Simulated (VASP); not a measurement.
Runs of VASP 6.6.1 on TaC. The structure is that of space group Fm-3m (No. 225), or close to it. The cells are those of the table. 

```csv
level,potentials or basis,cell,gap on the mesh (eV),pressure (GPa)
LDA,"VASP PAW LDA potentials, release 64 (Ta_sv_GW, C)","a = 3.101 Å, angles 60.0°, 2 atoms",none,8.1
LDA,"VASP PAW LDA potentials, release 64 (Ta_sv_GW, C)","a = 3.123 Å, angles 60.0°, 2 atoms",none,(a)
revPBE,"VASP PAW PBE potentials, release 64 (Ta_sv_GW, C)","a = 3.205 Å, angles 60.0°, 2 atoms",none,-8.8
LDA,"VASP PAW LDA potentials, release 64 (Ta_sv_GW, C)","a = 3.165 Å, angles 60.0°, 2 atoms",none,-12.9
```

Alike in all rows: task single point; no spin polarisation; k mesh 10 × 10 × 10.

Problem. Fill in the values left out.

Solution. (a) 0.4.

Caveats: spin-orbit coupling is left out, which moves the levels of the heavy elements; an odd number of electrons without spin polarisation forces a metal; a magnetic or distorted state may lie lower; the cell stands under tension (at least some runs); the cell stands under pressure (at least some runs); the PAW data sets were made with another functional, which shifts forces and pressure a little (at least some runs).

A k mesh can miss the band edges, and the runs leave out spin-orbit coupling on Ta.

A gap of «none» marks levels without a gap at the run's occupations.

Wall times with 2 atoms in the input: LDA single point (3 runs), 17 to 26 s each; revPBE single point, 51 s. They ran on one MPI rank of various AMD EPYC and Intel Xeon processors. Launch command: `mpirun -np 1 vasp_std > vasp.out`. The times give a sense of scale, and aren't a controlled comparison. The hosts were shared with other jobs, which can slow a run.
